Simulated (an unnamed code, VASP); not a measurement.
C: VASP beside the unnamed code

```
C
1.0
     2.42350    0.00000    0.00000
    -1.21175    2.09881    0.00000
     0.00000    0.00000    3.51232
C
2
Direct
  0.31928 0.63856 0.00000
  0.68072 0.36144 0.00000
```

Change from the starting cell: mode 6 frozen in at -0.060 Å, equal normal strain along x, y and z -0.0167.

Alike in both runs: task single point; functional PBE; dispersion D3(BJ); k mesh 21 × 21 × 12; occupations gaussian, width 0.15 eV; no spin polarisation.

|  | VASP | unnamed code |
| --- | --- | --- |
| version | VASP 6.6.1 | unnamed code |
| potentials or method | VASP PAW PBE potentials, release 64 (C) | scalar-relativistic, plane waves, PAW |
| plane-wave cutoff (eV) | 520 | 520 |
| valence electrons in the cell | 8 | 8 |

VASP gave:

- gap on the k mesh at the Fermi level (eV): none
- pressure (GPa): 21.7
- traceless stress, the component that is largest in VASP (GPa): 26.68
- rms of the force components (eV/Å): 3.516

Question: Estimate the unnamed code's values.

Answer: gap on the k mesh at the Fermi level (eV): none; pressure (GPa): 21.3; traceless stress, the component that is largest in VASP (GPa): 26.29; rms of the force components (eV/Å): 3.517.

Atom by atom the forces differ by 0.001 eV/Å (rms over components). A gap of «none» marks a metal or a gap that the smearing closes.

Run times:

- unnamed code: 19 s of wall time on 1 thread of an Arm Neoverse N1, started by `dft run input.yaml --threads 1 --pin off --max-ram 2048MiB --backend cpu --events-out ev --progress --plain --runs-dir out`.

Each time is that of a single run on a host shared with other jobs, which can slow it. A time includes anything else that the run computed. The unnamed code was a development build.
